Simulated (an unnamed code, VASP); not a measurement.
One calculation of B, two programs

```
CELL_PARAMETERS angstrom
2.69300 0.00000 0.00000
0.00000 2.69300 0.00000
0.00000 0.00000 2.70248
ATOMIC_POSITIONS crystal
B 0.00000 0.50000 0.50000
B 0.50000 0.00000 0.50000
B 0.50000 0.50000 0.00000
```

Alike in both runs: functional PBE; k mesh 8 × 8 × 6; occupations gaussian, width 0.1 eV; no spin polarisation.

The unnamed code relaxed the structure, and its values are those at the end. VASP's run is a single point on that final structure, the one shown.

|  | VASP | unnamed code |
| --- | --- | --- |
| version | VASP 6.6.1 | unnamed code |
| potentials or method | VASP PAW PBE potentials, release 64 (B) | scalar-relativistic, plane waves, PAW |
| plane-wave cutoff (eV) | 520 | 420 |
| valence electrons in the cell | 9 | 9 |

```csv
,VASP,unnamed code,unnamed code less VASP
gap on the k mesh at the Fermi level (eV),none,none,-
pressure (GPa),0.0,0.0,-0.01
```

A gap of «none» marks a metal or a gap that the smearing closes.

The k mesh is coarse, so the values compare programs but aren't converged.

Time and hardware:

|  | unnamed code | VASP |
| --- | --- | --- |
| wall time | 14 s | not given |
| run on | 1 thread | 1 core |
| processor | Arm Neoverse N1 | Intel Xeon 8259CL |
| launch command | `dft run input.yaml --threads 1 --pin off --max-ram 2560MiB --backend cpu --events-out ev --progress --plain --runs-dir out` | `mpirun -np 1 vasp_std > vasp.out` |

Each time is that of a single run on a shared host, so it is rough. The unnamed code's time covers its whole relaxation, of 11 steps. The unnamed code was a development build. These times show the scale of the cost.
